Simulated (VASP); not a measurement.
# Y (P6_3/mmc) in VASP: further runs

Runs on Y. Level: PBEsol. Tasks: single point.

Program: VASP 6.6.1. These are calculated values, not measurements. Logs are shortened: lines on timing, memory, paths and dates and some standing lists are left out, and cuts for length are marked.

### Step 1. The cell of the first run

Symmetry: P6_3/mmc, No. 194, hexagonal system. Conventional cell: a = 3.491 Å, b = 3.491 Å, c = 5.465 Å, α = 90.00°, β = 90.00°, γ = 120.00°. Y (site symmetry -6m2) has 12 Y at 3.40 to 3.49 Å within 4.5 Å.

### Step 2. Single point, PBEsol

File INCAR:

```
SYSTEM = Y
  PREC = Accurate
  ENCUT = 520
  EDIFF = 1E-6
  ISMEAR = -1
  SIGMA = 0.1
  LREAL = .FALSE.
  LASPH = .TRUE.
  NELM = 60
  ALGO = Normal
  ISIF = 2
  LWAVE = .FALSE.
  LCHARG = .TRUE.
  GGA = PS
  LELF = .TRUE.
  LVHAR = .TRUE.
  NBANDS = 18
```

File KPOINTS:

```
regular mesh
0
G
  16 16 8
  0 0 0
```

File POSCAR:

```
Y
1.0
    3.4912387426      0.0000000000      0.0000000000
   -1.7456193713      3.0235014418      0.0000000000
    0.0000000000      0.0000000000      5.4649820062
Y
2
Direct
    0.3333333333      0.6666666667      0.2500000000
    0.6666666667      0.3333333333      0.7500000000
```

Potentials or basis: VASP PAW PBE potentials, release 64 (Y_sv).

Run with:

```console
$ cat potpaw_PBE.64/Y_sv/POTCAR > POTCAR
$ mpirun -np 1 vasp_std > vasp.out
```

OUTCAR:

```text
SYSTEM = Y
   PREC = Accurate
   ENCUT = 520
   EDIFF = 1E-6
   ISMEAR = -1
   LREAL = .FALSE.
   LASPH = .TRUE.
   NELM = 60
   ISIF = 2
   GGA = PS

 ion  position               nearest neighbor table
   1  0.333  0.667  0.250-   2 3.40   2 3.40   2 3.40   2 3.40   2 3.40   2 3.40
   2  0.667  0.333  0.750-   1 3.40   1 3.40   1 3.40   1 3.40   1 3.40   1 3.40

  LATTYP: Found a hexagonal cell.
 ALAT       =     3.4912387426
 C/A-ratio  =     1.5653418197

  Lattice vectors:

 A1 = (   3.4912387426,   0.0000000000,   0.0000000000)
 A2 = (  -1.7456193713,   3.0235014418,   0.0000000000)
 A3 = (   0.0000000000,   0.0000000000,   5.4649820062)

Analysis of symmetry for initial positions (statically):
=====================================================================
 Subroutine PRICEL returns:
 Original cell was already a primitive cell.

 Routine SETGRP: Setting up the symmetry group for a
 hexagonal supercell.

 Subroutine GETGRP returns: Found 24 space group operations
 (whereof 12 operations were pure point group operations)
 out of a pool of 24 trial point group operations.

The static configuration has the point symmetry D_3d.
 The point group associated with its full space group is D_6h.

Analysis of symmetry for dynamics (positions and initial velocities):
=====================================================================
 Subroutine PRICEL returns:
 Original cell was already a primitive cell.

 Routine SETGRP: Setting up the symmetry group for a
 hexagonal supercell.

 Subroutine GETGRP returns: Found 24 space group operations
 (whereof 12 operations were pure point group operations)
 out of a pool of 24 trial point group operations.

The dynamic configuration has the point symmetry D_3d.
 The point group associated with its full space group is D_6h.

 Subroutine INISYM returns: Found 24 space group operations
 (whereof 12 operations are pure point group operations),
 and found     1 'primitive' translations

----------------------------------------------------------------------------------------

                                     Primitive cell

  volume of cell :      57.6871

  direct lattice vectors                    reciprocal lattice vectors
     3.491238743  0.000000000  0.000000000     0.286431285  0.165371180  0.000000000
    -1.745619371  3.023501442  0.000000000     0.000000000  0.330742359  0.000000000
     0.000000000  0.000000000  5.464982006     0.000000000  0.000000000  0.182983219

  length of vectors
     3.491238743  3.491238743  5.464982006     0.330742359  0.330742359  0.182983219

  position of ions in fractional coordinates (direct lattice)
     0.333333333  0.666666667  0.250000000
     0.666666667  0.333333333  0.750000000

  ion indices of the primitive-cell ions
   primitive index   ion index
                 1           1
                 2           2

----------------------------------------------------------------------------------------

 KPOINTS: regular mesh

Automatic generation of k-mesh.
 Grid dimensions read from file:
 generate k-points for:   16   16    8

 Generating k-lattice:

  Cartesian coordinates                     Fractional coordinates (reciprocal lattice)
     0.017901955  0.010335699  0.000000000     0.062500000  0.000000000  0.000000000
     0.000000000  0.020671397  0.000000000     0.000000000  0.062500000  0.000000000
     0.000000000  0.000000000  0.022872902     0.000000000  0.000000000  0.125000000

  Length of vectors
     0.020671397  0.020671397  0.022872902

  Shift w.r.t. Gamma in fractional coordinates (k-lattice)
     0.000000000  0.000000000  0.000000000

 Subroutine IBZKPT returns following result:
 ===========================================

 Found    150 irreducible k-points:

 Following reciprocal coordinates:
            Coordinates               Weight
  0.000000  0.000000  0.000000      1.000000
  0.062500  0.000000  0.000000      6.000000
  0.125000  0.000000  0.000000      6.000000
  0.187500 -0.000000  0.000000      6.000000
  0.250000  0.000000  0.000000      6.000000
  0.312500  0.000000  0.000000      6.000000
[... 16 lines left out ...]
  0.187500  0.187500  0.000000      6.000000
  0.250000  0.187500  0.000000     12.000000
 [... further k-points ...]
   k-points           NKPTS =    150   k-points in BZ     NKDIM =    150   number of bands    NBANDS=     18
   number of dos      NEDOS =    301   number of ions     NIONS =      2
   total plane-waves  NPLWV =  32928
   dimension x,y,z NGX =    28 NGY =   28 NGZ =   42
   dimension x,y,z NGXF=    56 NGYF=   56 NGZF=   84
   ions per type =               2
   NGX,Y,Z   is equivalent  to a cutoff of  13.33, 13.33, 12.78 a.u.
   NGXF,Y,Z  is equivalent  to a cutoff of  26.67, 26.67, 25.55 a.u.
 SYSTEM =  Y
   PREC   = accura    normal or accurate (medium, high low for compatibility)
   ISTART =      0    job   : 0-new  1-cont  2-samecut
   ICHARG =      2    charge: 1-file 2-atom 10-const
   ISPIN  =      1    spin polarized calculation?
   LNONCOLLINEAR =      F non collinear calculations
   LSORBIT =      F    spin-orbit coupling
   LASPH  =      T    aspherical Exc in radial PAW
   ENCUT  =  520.0 eV  38.22 Ry    6.18 a.u.   6.49  6.49 10.16*2*pi/ulx,y,z
   NELM   =     60;   NELMIN=  2; NELMDL= -5     # of ELM steps
   EDIFF  = 0.1E-05   stopping-criterion for ELM
   LREAL  =      F    real-space projection
   EDIFFG = 0.1E-04   stopping-criterion for IOM
   NSW    =      0    number of steps for IOM
   IBRION =     -1    ionic relax: 0-MD 1-quasi-New 2-CG
   NFREE  =      0    steps in history (QN), initial steepest desc. (CG)
   ISIF   =      2    stress and relaxation
   ISYM   =      2    0-nonsym 1-usesym 2-fastsym
   POTIM  = 0.5000    time-step for ionic-motion
   TEBEG  =    0.0;   TEEND  =   0.0 temperature during run
   PSTRESS=    0.0 pullay stress
   NELECT =      22.0000    total number of electrons
   NUPDOWN=      -1.0000    fix difference up-down
   EMIN   =  10.00;   EMAX   =-10.00  energy-range for DOS
   EFERMI =   0.00;   METHOD = LEGACY
   ISMEAR =    -1;   SIGMA  =   0.10  broadening in eV -4-tet -1-fermi 0-gaus
   EFERMI_NEDOS =   21; number of points for ismear=-14 and -15
   IALGO  =     38    algorithm
   IMIX   =      4    mixing-type and parameters
     AMIX     =   0.40;   BMIX     =  1.00
     AMIX_MAG =   1.60;   BMIX_MAG =  1.00
  volume/ion in A,a.u.               =      28.84       194.65
  Fermi-wavevector in a.u.,A,eV,Ry     =   1.187197  2.243478 19.176561  1.409437
  Thomas-Fermi vector in A             =   2.323354
   LORBIT       =      0    0 simple, 1 ext, 2 COOP (PROOUT), +10 PAW based schemes
   GGA     = PS    functional components
   LHFCALC =     F    Hartree Fock is set to
   AEXX    =    0.0000 exact exchange contribution
   IVDW    =     0    specifies the selected vdW correction
   LEPSILON=     F    determine dielectric tensor
   LRPA    =     F    only Hartree local field effects (RPA)
 non-spin polarized calculation
  energy-cutoff  :      520.00
  volume of cell :       57.69
 maximum number of plane-waves:      1592
 NGX is ok and might be reduce to    28

 number of electron      22.0000000 magnetization

 Free energy of the ion-electron system (eV)
  ---------------------------------------------------
  ext. energy  EPLUGINS =         0.00000000
  ---------------------------------------------------
  free energy    TOTEN  =       -13.64455318 eV

  energy without entropy =      -13.53444820  energy(sigma->0) =      -13.58950069

 E-fermi :   3.5392     XC(G=0): -10.0541

 val. band max:        3.5379299634   @ k =   0.4375   0.1250   0.0000
 cond. band min:       3.5453469017   @ k =   0.3750   0.1250   0.2500
 fundamental gap:      0.0074169383
 Fermi energy:         3.5392478370

 k-point     1 :       0.0000    0.0000    0.0000
  band No.  band energies     occupation
      1     -38.7565      2.00000
      2     -38.6265      2.00000
      3     -19.2466      2.00000
      4     -18.5071      2.00000
      5     -18.5071      2.00000
      6     -18.3719      2.00000
[... 10 lines left out ...]
     17       6.5837      0.00000
     18       6.5837      0.00000

 k-point     2 :       0.0625    0.0000    0.0000
  band No.  band energies     occupation
      1     -38.7531      2.00000
      2     -38.6252      2.00000
      3     -19.2359      2.00000
      4     -18.5294      2.00000
      5     -18.5147      2.00000
      6     -18.3955      2.00000
[... 10 lines left out ...]
     17       6.4463      0.00000
     18       6.4861      0.00000

 k-point     3 :       0.1250    0.0000    0.0000
  band No.  band energies     occupation
      1     -38.7431      2.00000
      2     -38.6218      2.00000
      3     -19.2046      2.00000
      4     -18.5931      2.00000
      5     -18.5359      2.00000
      6     -18.4616      2.00000
[... 10 lines left out ...]
     17       6.2765      0.00000
     18       6.4368      0.00000

 k-point     4 :       0.1875   -0.0000    0.0000
  band No.  band energies     occupation
      1     -38.7279      2.00000
      2     -38.6171      2.00000
      3     -19.1551      2.00000
      4     -18.6886      2.00000
      5     -18.5665      2.00000
      6     -18.5573      2.00000
[... 10 lines left out ...]
     17       6.6479      0.00000
     18       6.8439      0.00000

 k-point     5 :       0.2500    0.0000    0.0000
  band No.  band energies     occupation
      1     -38.7092      2.00000
      2     -38.6123      2.00000
      3     -19.0913      2.00000
      4     -18.8012      2.00000
      5     -18.6656      2.00000
      6     -18.6011      2.00000
[... 10 lines left out ...]
     17       7.1069      0.00000
     18       7.3835      0.00000

 k-point     6 :       0.3125    0.0000    0.0000
  band No.  band energies     occupation
      1     -38.6892      2.00000
      2     -38.6086      2.00000
      3     -19.0186      2.00000
      4     -18.9135      2.00000
      5     -18.7696      2.00000
      6     -18.6347      2.00000
[... 10 lines left out ...]
     17       7.6764      0.00000
     18       8.0164      0.00000

 k-point     7 :       0.3750   -0.0000    0.0000
  band No.  band energies     occupation
      1     -38.6706      2.00000
      2     -38.6070      2.00000
      3     -19.0082      2.00000
      4     -18.9453      2.00000
      5     -18.8549      2.00000
      6     -18.6624      2.00000
[... 10 lines left out ...]
     17       8.3799      0.00000
     18       8.6788      0.00000

 k-point     8 :       0.4375    0.0000    0.0000
  band No.  band energies     occupation
      1     -38.6565      2.00000
      2     -38.6077      2.00000
      3     -19.0710      2.00000
      4     -18.9106      2.00000
      5     -18.8843      2.00000
      6     -18.6806      2.00000
[... 10 lines left out ...]
     17       9.2350      0.00000
     18       9.3052      0.00000
[... 229 lines left out ...]
     17       7.8192      0.00000
     18       8.5629      0.00000

 k-point    20 :       0.3125    0.1250    0.0000
  band No.  band energies     occupation
      1     -38.6649      2.00000
      2     -38.6070      2.00000
      3     -18.9902      2.00000
      4     -18.9220      2.00000
      5     -18.8640      2.00000
      6     -18.6878      2.00000
[... 10 lines left out ...]
     17       8.4992      0.00000
     18       9.2934      0.00000

 k-point    21 :       0.3750    0.1250    0.0000
  band No.  band energies     occupation
      1     -38.6511      2.00000
      2     -38.6083      2.00000
      3     -19.0479      2.00000
      4     -18.8961      2.00000
      5     -18.8605      2.00000
      6     -18.7211      2.00000
[... 10 lines left out ...]
     17       9.0153      0.00000
     18       9.6094      0.00000

 k-point    22 :       0.4375    0.1250    0.0000
  band No.  band energies     occupation
      1     -38.6456      2.00000
      2     -38.6095      2.00000
      3     -19.0681      2.00000
      4     -18.9073      2.00000
      5     -18.8335      2.00000
      6     -18.7329      2.00000
[... 10 lines left out ...]
     17       9.2205      0.00000
     18       9.6199      0.00000

 k-point    23 :       0.1875    0.1875    0.0000
  band No.  band energies     occupation
      1     -38.6844      2.00000
      2     -38.6079      2.00000
      3     -19.0008      2.00000
      4     -18.8524      2.00000
      5     -18.8435      2.00000
      6     -18.6233      2.00000
[... 10 lines left out ...]
     17       7.7675      0.00000
     18       8.5593      0.00000

 k-point    24 :       0.2500    0.1875    0.0000
  band No.  band energies     occupation
      1     -38.6668      2.00000
      2     -38.6069      2.00000
      3     -18.9377      2.00000
      4     -18.9304      2.00000
      5     -18.8749      2.00000
      6     -18.6772      2.00000
[... 10 lines left out ...]
     17       8.3937      0.00000
     18       9.2810      0.00000

 [... further k-points ...]

------------------------ aborting loop because EDIFF is reached ----------------------------------------

  FORCE on cell =-STRESS in cart. coord.  units (eV):
  Direction    XX          YY          ZZ          XY          YZ          ZX
  --------------------------------------------------------------------------------------
  -------------------------------------------------------------------------------------
  Total        1.3711709      1.3711709      1.3861427     -0.0000000     -0.0000000      0.0000000
  in kB       38.0823464     38.0823464     38.4981673     -0.0000000     -0.0000000      0.0000000
  external PRESSURE =      38.2209533 kB  Pullay stress =       0.0000000 kB

 VOLUME and BASIS-vectors are now :
 -----------------------------------------------------------------------------
  energy-cutoff  :      520.00
  volume of cell :       57.69
      direct lattice vectors                 reciprocal lattice vectors
     3.491238743  0.000000000  0.000000000     0.286431285  0.165371180  0.000000000
    -1.745619371  3.023501442  0.000000000     0.000000000  0.330742359  0.000000000
     0.000000000  0.000000000  5.464982006     0.000000000  0.000000000  0.182983219

 POSITION                                       TOTAL-FORCE (eV/Angst)
 -----------------------------------------------------------------------------------
     -0.00000      2.01567      1.36625        -0.000000      0.000000      0.000000
      1.74562      1.00783      4.09874         0.000000     -0.000000      0.000000
 -----------------------------------------------------------------------------------
    total drift:                               -0.000000      0.000000     -0.000000

  FREE ENERGIE OF THE ION-ELECTRON SYSTEM (eV)
  ---------------------------------------------------
  free  energy   TOTEN  =       -13.6445531842 eV

  energy  without entropy=      -13.5344482025  energy(sigma->0) =      -13.58950069
```

Run time: 58 s. Hardware: 1 thread of Intel Xeon 6975P-C (Granite Rapids), shared host; peak memory 0.29 GiB.

Results:

- Free energy: -13.6446 eV
- Pressure: 3.8 GPa
- Band gap on the k mesh: zero (bands 11 and 12 overlap by 1.81 eV)

Caveat: the cell stands under pressure; the PAW data sets were made with another functional, which shifts forces and pressure a little.

### Step 3. Single point, PBEsol

This run uses another cell than the first one, of 30.02 Å³/atom.

File INCAR:

```
SYSTEM = Y
  PREC = Accurate
  ENCUT = 520
  EDIFF = 1E-6
  ISMEAR = -1
  SIGMA = 0.1
  LREAL = .False.
  LASPH = .True.
  NELM = 80
  ALGO = Normal
  ISIF = 2
  LWAVE = .False.
  LCHARG = .False.
  GGA = PS
  NBANDS = 18
```

File KPOINTS:

```
Automatic mesh
0
Gamma
  16 16 8
  0 0 0
```

File POSCAR:

```
Y
1.0
    3.5402596708      0.0000000000      0.0000000000
   -1.7701298354      3.0659548109      0.0000000000
    0.0000000000      0.0000000000      5.5311112757
Y
2
Direct
    0.3333333333      0.6666666667      0.2500000000
    0.6666666667      0.3333333333      0.7500000000
```

Potentials or basis: VASP PAW PBE potentials, release 64 (Y_sv).

Run with:

```console
$ cat potpaw_PBE.64/Y_sv/POTCAR > POTCAR
$ mpirun -np 1 vasp_std > vasp.out
```

Run time: 60 s. Hardware: 1 thread of Intel Xeon 6975P-C (Granite Rapids), shared host; peak memory 0.29 GiB.

Results (log left out):

* Free energy: -13.6859 eV
* Pressure: 1.8 GPa
* Band gap on the k mesh: zero (bands 11 and 12 overlap by 1.68 eV)

Levels at points of the mesh, in eV from the Fermi level:
| k point | band 8 | band 9 | band 10 | band 11 | band 12 | band 13 | band 14 | band 15 |
| --- | --- | --- | --- | --- | --- | --- | --- | --- |
| (0.00, 0.00, 0.00) | -21.99 | -4.84 | -2.01 | 1.23 | 1.81 | 1.81 | 2.18 | 2.50 |
| (0.50, 0.00, 0.00) | -22.11 | -1.72 | -1.37 | -0.95 | 0.05 | 1.49 | 1.57 | 2.26 |
| (0.00, 0.00, 0.50) | -22.10 | -3.27 | -3.27 | 1.00 | 1.00 | 1.72 | 1.72 | 1.72 |
| (0.50, 0.00, 0.50) | -22.19 | -1.80 | -1.80 | 0.05 | 0.05 | 1.64 | 1.64 | 2.96 |

Caveat: the PAW data sets were made with another functional, which shifts forces and pressure a little.

(Part 1 of 2 ends here.)

The gap in the log of VASP goes by the Fermi energy; the results here count the filled bands.